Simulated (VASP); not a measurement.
# AgSn (Fm-3m) in VASP: single point with PBE

Aim: the single point of AgSn with PBE.

Program: VASP 6.6.1. These are calculated values, not measurements. Logs are shortened: lines on timing, memory, paths and dates and some standing lists are left out, and cuts for length are marked.

## 1. The cell of the first run

It takes space group Fm-3m (No. 225, cubic). The conventional cell has a = 5.707 Å, b = 5.707 Å, c = 5.707 Å, α = 90.00°, β = 90.00°, γ = 90.00°. Sn (site symmetry m-3m) has 6 Ag at 2.85 Å within 3.8 Å. Within 3.8 Å of Ag (site symmetry m-3m) lie 6 Sn at 2.85 Å.

## 2. Single point, PBE

Input file INCAR:

```
PREC = Accurate ; ENCUT = 500
EDIFF = 1E-6 ; ISMEAR = -1
SIGMA = 0.1 ; LREAL = F
LASPH = T ; NELM = 120
ALGO = Normal ; ISIF = 2
LWAVE = F ; LCHARG = F
GGA = PE ; NBANDS = 20
GGA_COMPAT = F
```

Input file KPOINTS:

```
regular mesh
0
Gamma
  10 10 10
```

Input file POSCAR:

```
AgSn
1.0
    0.0000000000      2.8535630000      2.8535630000
    2.8535630000      0.0000000000      2.8535630000
    2.8535630000      2.8535630000      0.0000000000
Sn Ag
1 1
Direct
    0.0000000000      0.0000000000      0.0000000000
    0.5000000000      0.5000000000      0.5000000000
```

Potentials or basis: VASP PAW PBE potentials, release 64 (Sn_d, Ag).

The run is started by

```console
> cat potpaw_PBE.64/Sn_d/POTCAR potpaw_PBE.64/Ag/POTCAR > POTCAR
> mpirun -np 1 vasp_std > vasp.out
```

OUTCAR:

```text
PREC = Accurate
   ENCUT = 500
   EDIFF = 1E-6
   ISMEAR = -1
   LREAL = F
   LASPH = T
   NELM = 120
   ISIF = 2
   GGA = PE

 ion  position               nearest neighbor table
   1  0.000  0.000  0.000-   2 2.85   2 2.85   2 2.85   2 2.85   2 2.85   2 2.85
   2  0.500  0.500  0.500-   1 2.85   1 2.85   1 2.85   1 2.85   1 2.85   1 2.85

  LATTYP: Found a face centered cubic cell.
 ALAT       =     5.7071260000

  Lattice vectors:

 A1 = (   0.0000000000,   2.8535630000,   2.8535630000)
 A2 = (   2.8535630000,   0.0000000000,   2.8535630000)
 A3 = (   2.8535630000,   2.8535630000,   0.0000000000)

Analysis of symmetry for initial positions (statically):
=====================================================================
 Subroutine PRICEL returns:
 Original cell was already a primitive cell.

 Routine SETGRP: Setting up the symmetry group for a
 face centered cubic supercell.

 Subroutine GETGRP returns: Found 48 space group operations
 (whereof 48 operations were pure point group operations)
 out of a pool of 48 trial point group operations.

The static configuration has the point symmetry O_h .

Analysis of symmetry for dynamics (positions and initial velocities):
=====================================================================
 Subroutine PRICEL returns:
 Original cell was already a primitive cell.

 Routine SETGRP: Setting up the symmetry group for a
 face centered cubic supercell.

 Subroutine GETGRP returns: Found 48 space group operations
 (whereof 48 operations were pure point group operations)
 out of a pool of 48 trial point group operations.

The dynamic configuration has the point symmetry O_h .

 Subroutine INISYM returns: Found 48 space group operations
 (whereof 48 operations are pure point group operations),
 and found     1 'primitive' translations

----------------------------------------------------------------------------------------

                                     Primitive cell

  volume of cell :      46.4721

  direct lattice vectors                    reciprocal lattice vectors
     0.000000000  2.853563000  2.853563000    -0.175219541  0.175219541  0.175219541
     2.853563000  0.000000000  2.853563000     0.175219541 -0.175219541  0.175219541
     2.853563000  2.853563000  0.000000000     0.175219541  0.175219541 -0.175219541

  length of vectors
     4.035547496  4.035547496  4.035547496     0.303489148  0.303489148  0.303489148

  position of ions in fractional coordinates (direct lattice)
     0.000000000  0.000000000  0.000000000
     0.500000000  0.500000000  0.500000000

  ion indices of the primitive-cell ions
   primitive index   ion index
                 1           1
                 2           2

----------------------------------------------------------------------------------------

 KPOINTS: regular mesh

Automatic generation of k-mesh.
 Grid dimensions read from file:
 generate k-points for:   10   10   10

 Generating k-lattice:

  Cartesian coordinates                     Fractional coordinates (reciprocal lattice)
    -0.017521954  0.017521954  0.017521954     0.100000000  0.000000000  0.000000000
     0.017521954 -0.017521954  0.017521954     0.000000000  0.100000000  0.000000000
     0.017521954  0.017521954 -0.017521954     0.000000000  0.000000000  0.100000000

  Length of vectors
     0.030348915  0.030348915  0.030348915

  Shift w.r.t. Gamma in fractional coordinates (k-lattice)
     0.000000000  0.000000000  0.000000000

 Subroutine IBZKPT returns following result:
 ===========================================

 Found     47 irreducible k-points:

 Following reciprocal coordinates:
            Coordinates               Weight
  0.000000  0.000000  0.000000      1.000000
  0.100000  0.000000  0.000000      8.000000
  0.200000  0.000000  0.000000      8.000000
  0.300000  0.000000  0.000000      8.000000
  0.400000  0.000000  0.000000      8.000000
  0.500000  0.000000  0.000000      4.000000
[... 16 lines left out ...]
  0.300000  0.300000  0.000000      6.000000
  0.400000  0.300000  0.000000     24.000000
 [... further k-points ...]
   k-points           NKPTS =     47   k-points in BZ     NKDIM =     47   number of bands    NBANDS=     20
   number of dos      NEDOS =    301   number of ions     NIONS =      2
   total plane-waves  NPLWV =  27000
   dimension x,y,z NGX =    30 NGY =   30 NGZ =   30
   dimension x,y,z NGXF=    60 NGYF=   60 NGZF=   60
   ions per type =               1   1
   NGX,Y,Z   is equivalent  to a cutoff of  12.36, 12.36, 12.36 a.u.
   NGXF,Y,Z  is equivalent  to a cutoff of  24.72, 24.72, 24.72 a.u.
 SYSTEM =  unknown system
   PREC   = accura    normal or accurate (medium, high low for compatibility)
   ISTART =      0    job   : 0-new  1-cont  2-samecut
   ICHARG =      2    charge: 1-file 2-atom 10-const
   ISPIN  =      1    spin polarized calculation?
   LNONCOLLINEAR =      F non collinear calculations
   LSORBIT =      F    spin-orbit coupling
   LASPH  =      T    aspherical Exc in radial PAW
   ENCUT  =  500.0 eV  36.75 Ry    6.06 a.u.   7.36  7.36  7.36*2*pi/ulx,y,z
   NELM   =    120;   NELMIN=  2; NELMDL= -5     # of ELM steps
   EDIFF  = 0.1E-05   stopping-criterion for ELM
   LREAL  =      F    real-space projection
   EDIFFG = 0.1E-04   stopping-criterion for IOM
   NSW    =      0    number of steps for IOM
   IBRION =     -1    ionic relax: 0-MD 1-quasi-New 2-CG
   NFREE  =      0    steps in history (QN), initial steepest desc. (CG)
   ISIF   =      2    stress and relaxation
   ISYM   =      2    0-nonsym 1-usesym 2-fastsym
   POTIM  = 0.5000    time-step for ionic-motion
   TEBEG  =    0.0;   TEEND  =   0.0 temperature during run
   PSTRESS=    0.0 pullay stress
   NELECT =      25.0000    total number of electrons
   NUPDOWN=      -1.0000    fix difference up-down
   EMIN   =  10.00;   EMAX   =-10.00  energy-range for DOS
   EFERMI =   0.00;   METHOD = LEGACY
   ISMEAR =    -1;   SIGMA  =   0.10  broadening in eV -4-tet -1-fermi 0-gaus
   EFERMI_NEDOS =   21; number of points for ismear=-14 and -15
   IALGO  =     38    algorithm
   IMIX   =      4    mixing-type and parameters
     AMIX     =   0.40;   BMIX     =  1.00
     AMIX_MAG =   1.60;   BMIX_MAG =  1.00
  volume/ion in A,a.u.               =      23.24       156.80
  Fermi-wavevector in a.u.,A,eV,Ry     =   1.331447  2.516071 24.119760  1.772752
  Thomas-Fermi vector in A             =   2.460458
   LORBIT       =      0    0 simple, 1 ext, 2 COOP (PROOUT), +10 PAW based schemes
   GGA     = PE    functional components
   LHFCALC =     F    Hartree Fock is set to
   AEXX    =    0.0000 exact exchange contribution
   IVDW    =     0    specifies the selected vdW correction
   LEPSILON=     F    determine dielectric tensor
   LRPA    =     F    only Hartree local field effects (RPA)
 non-spin polarized calculation
  energy-cutoff  :      500.00
  volume of cell :       46.47
 maximum number of plane-waves:      1243
 NGX is ok and might be reduce to    30

 number of electron      24.9999992 magnetization

 Free energy of the ion-electron system (eV)
  ---------------------------------------------------
  ext. energy  EPLUGINS =         0.00000000
  ---------------------------------------------------
  free energy    TOTEN  =        -6.23306694 eV

  energy without entropy =       -6.20046462  energy(sigma->0) =       -6.21676578

 E-fermi :   7.5783     XC(G=0): -10.7489

 val. band max:        7.4979789660   @ k =   0.2000   0.0000   0.0000
 cond. band min:       7.5939718111   @ k =  -0.3000   0.2000   0.0000
 fundamental gap:      0.0959928452
 Fermi energy:         7.5783473557

 k-point     1 :       0.0000    0.0000    0.0000
  band No.  band energies     occupation
      1     -13.8376      2.00000
      2     -13.8376      2.00000
      3     -13.8052      2.00000
      4     -13.8052      2.00000
      5     -13.8052      2.00000
      6      -2.2788      2.00000
[... 12 lines left out ...]
     19      16.9170      0.00000
     20      17.6927      0.00000

 k-point     2 :       0.1000    0.0000    0.0000
  band No.  band energies     occupation
      1     -13.8364      2.00000
      2     -13.8364      2.00000
      3     -13.8045      2.00000
      4     -13.8033      2.00000
      5     -13.8033      2.00000
      6      -2.1394      2.00000
[... 12 lines left out ...]
     19      17.0198      0.00000
     20      17.4833      0.00000

 k-point     3 :       0.2000    0.0000    0.0000
  band No.  band energies     occupation
      1     -13.8336      2.00000
      2     -13.8336      2.00000
      3     -13.8026      2.00000
      4     -13.7978      2.00000
      5     -13.7978      2.00000
      6      -1.7273      2.00000
[... 12 lines left out ...]
     19      16.5843      0.00000
     20      18.0054      0.00000

 k-point     4 :       0.3000    0.0000    0.0000
  band No.  band energies     occupation
      1     -13.8308      2.00000
      2     -13.8308      2.00000
      3     -13.8004      2.00000
      4     -13.7903      2.00000
      5     -13.7903      2.00000
      6      -1.0677      2.00000
[... 12 lines left out ...]
     19      18.3505      0.00000
     20      19.0322      0.00000

 k-point     5 :       0.4000    0.0000    0.0000
  band No.  band energies     occupation
      1     -13.8290      2.00000
      2     -13.8290      2.00000
      3     -13.7986      2.00000
      4     -13.7838      2.00000
      5     -13.7838      2.00000
      6      -0.2443      2.00000
[... 12 lines left out ...]
     19      20.3244      0.00000
     20      20.4184      0.00000
[... 353 lines left out ...]
      6      -0.2576      2.00000
[... 12 lines left out ...]
     19      18.4500      0.00000
     20      19.7141      0.00000

 k-point    22 :      -0.2000    0.2000    0.0000
  band No.  band energies     occupation
      1     -13.8336      2.00000
      2     -13.8271      2.00000
      3     -13.7992      2.00000
      4     -13.7918      2.00000
      5     -13.7874      2.00000
      6      -0.8964      2.00000
[... 12 lines left out ...]
     19      17.6982      0.00000
     20      19.4857      0.00000

 k-point    23 :       0.3000    0.3000    0.0000
  band No.  band energies     occupation
      1     -13.8376      2.00000
      2     -13.8275      2.00000
      3     -13.8143      2.00000
      4     -13.7813      2.00000
      5     -13.7813      2.00000
      6      -0.8877      2.00000
[... 12 lines left out ...]
     19      20.0088      0.00000
     20      21.3652      0.00000

 k-point    24 :       0.4000    0.3000    0.0000
  band No.  band energies     occupation
      1     -13.8400      2.00000
      2     -13.8252      2.00000
      3     -13.8140      2.00000
      4     -13.7775      2.00000
      5     -13.7766      2.00000
      6      -0.5161      2.00000
[... 12 lines left out ...]
     19      21.3507      0.00000
     20      21.9112      0.00000

 [... further k-points ...]

------------------------ aborting loop because EDIFF is reached ----------------------------------------

  FORCE on cell =-STRESS in cart. coord.  units (eV):
  Direction    XX          YY          ZZ          XY          YZ          ZX
  --------------------------------------------------------------------------------------
  -------------------------------------------------------------------------------------
  Total        0.9380942      0.9380942      0.9380942      0.0000000      0.0000000     -0.0000000
  in kB       32.3418336     32.3418336     32.3418336      0.0000000      0.0000000     -0.0000000
  external PRESSURE =      32.3418336 kB  Pullay stress =       0.0000000 kB

 VOLUME and BASIS-vectors are now :
 -----------------------------------------------------------------------------
  energy-cutoff  :      500.00
  volume of cell :       46.47
      direct lattice vectors                 reciprocal lattice vectors
     0.000000000  2.853563000  2.853563000    -0.175219541  0.175219541  0.175219541
     2.853563000  0.000000000  2.853563000     0.175219541 -0.175219541  0.175219541
     2.853563000  2.853563000  0.000000000     0.175219541  0.175219541 -0.175219541

 POSITION                                       TOTAL-FORCE (eV/Angst)
 -----------------------------------------------------------------------------------
      0.00000      0.00000      0.00000         0.000000     -0.000000     -0.000000
      2.85356      2.85356      2.85356        -0.000000      0.000000      0.000000
 -----------------------------------------------------------------------------------
    total drift:                                0.000000      0.000000      0.000000

  FREE ENERGIE OF THE ION-ELECTRON SYSTEM (eV)
  ---------------------------------------------------
  free  energy   TOTEN  =        -6.2330669371 eV

  energy  without entropy=       -6.2004646216  energy(sigma->0) =       -6.21676578
```

It took 33 s on 1 thread of Intel Xeon 8481C, shared host; peak memory 0.19 GiB.

Results:

* Free energy: -6.2331 eV
* Pressure: 3.2 GPa
* Band gap on the k mesh: zero (an odd number of electrons rules out a gap without spin polarisation)

Levels at points of the mesh, in eV from the Fermi level:
| k point | band 9 | band 10 | band 11 | band 12 | band 13 | band 14 | band 15 | band 16 |
| --- | --- | --- | --- | --- | --- | --- | --- | --- |
| (0.00, 0.00, 0.00) | -4.90 | -4.88 | -4.88 | 2.75 | 2.75 | 2.75 | 6.17 | 8.19 |
| (0.50, 0.00, 0.00) | -5.40 | -4.65 | -4.65 | -3.48 | 3.96 | 3.96 | 5.01 | 5.70 |
| (0.50, 0.50, 0.00) | -4.52 | -4.52 | -3.50 | -2.92 | -0.24 | -0.24 | 1.45 | 5.62 |

Caveat: the cell stands under pressure; spin-orbit coupling is left out, which moves the levels of the heavy elements.

The gap in the log of VASP goes by the Fermi energy; the results here count the filled bands.